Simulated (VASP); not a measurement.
A run of VASP 6.6.1:

File POSCAR:

```
TiTeS
1.0
    3.5560069898      0.0000000000      0.0000000000
   -1.7780034949      3.0180005414      0.0000000000
    0.0000000000      0.0000000000     31.0788248008
Ti S Te
1 1 1
Direct
    0.3319138983      0.6638277967      0.2964574995
    0.6676252227      0.3352504453      0.3382179676
    0.6671275456      0.3342550913      0.2340832512
```

Contents of INCAR.step1:

```
SYSTEM = TiTeS
PREC     = Accurate       ! precision mode
ENCUT    = 520            ! plane-wave cutoff, eV
EDIFF    = 1E-5           ! SCF threshold, eV
ISMEAR   = -1             ! smearing method
SIGMA    = 0.02           ! smearing width, eV
LREAL    = .FALSE.        ! projectors in reciprocal space
LASPH    = .TRUE.         ! aspherical terms in the spheres
NELM     = 100            ! most SCF steps
ALGO     = Normal         ! electronic algorithm
ISIF     = 2              ! what is computed and relaxed
LWAVE    = .TRUE.         ! write WAVECAR
LDIPOL   = .TRUE.       
IDIPOL   = 3            
DIPOL    = 0.5 0.5 0.290
NBANDS   = 19             ! bands
GGA      = PE             ! functional
KPAR     = 4
```

Contents of INCAR.step2:

```
SYSTEM = TiTeS
PREC     = Accurate       ! precision mode
ENCUT    = 520            ! plane-wave cutoff, eV
EDIFF    = 1E-7           ! SCF threshold, eV
ISMEAR   = -1             ! smearing method
SIGMA    = 0.02           ! smearing width, eV
LREAL    = .FALSE.        ! projectors in reciprocal space
LASPH    = .TRUE.         ! aspherical terms in the spheres
NELM     = 100            ! most SCF steps
ALGO     = Normal         ! electronic algorithm
ISIF     = 2              ! what is computed and relaxed
LWAVE    = .FALSE.        ! write WAVECAR
LCHARG   = .TRUE.         ! write CHGCAR
LDIPOL   = .TRUE.       
IDIPOL   = 3            
DIPOL    = 0.5 0.5 0.290
GGA      = PE             ! functional
LHFCALC  = .TRUE.         ! exact exchange
HFSCREEN = 0.2079         ! screening, 1/A
PRECFOCK = Normal       
LVHAR    = .TRUE.       
LVACPOTAV= .TRUE.       
NBANDS   = 19             ! bands
ISTART   = 1            
KPAR     = 4
```

The input KPOINTS:

```
regular mesh
0
G
  6 6 1
  0 0 0
```

Potentials or basis: VASP PAW PBE potentials, release 64 (Ti_sv, S, Te).

Command:

```console
$ cat potpaw_PBE.64/Ti_sv/POTCAR potpaw_PBE.64/S/POTCAR potpaw_PBE.64/Te/POTCAR > POTCAR
$ cp INCAR.step1 INCAR
$ mpirun -np 4 vasp_std > vasp.out
$ cp INCAR.step2 INCAR
$ mpirun -np 4 vasp_std > vasp.out
```

Hardware: 4 MPI ranks on Intel(R) Xeon(R) Platinum 8259CL CPU @ 2.50GHz (Skylake/Cascade Lake), with other jobs on the host.

**Question.** Estimate the wall time of this run.

**Answer.** Run time: 33 min on 4 MPI ranks on Intel(R) Xeon(R) Platinum 8259CL CPU @ 2.50GHz (Skylake/Cascade Lake), on a shared host, peak memory 0.68 GiB a rank. Counts: k points 13.
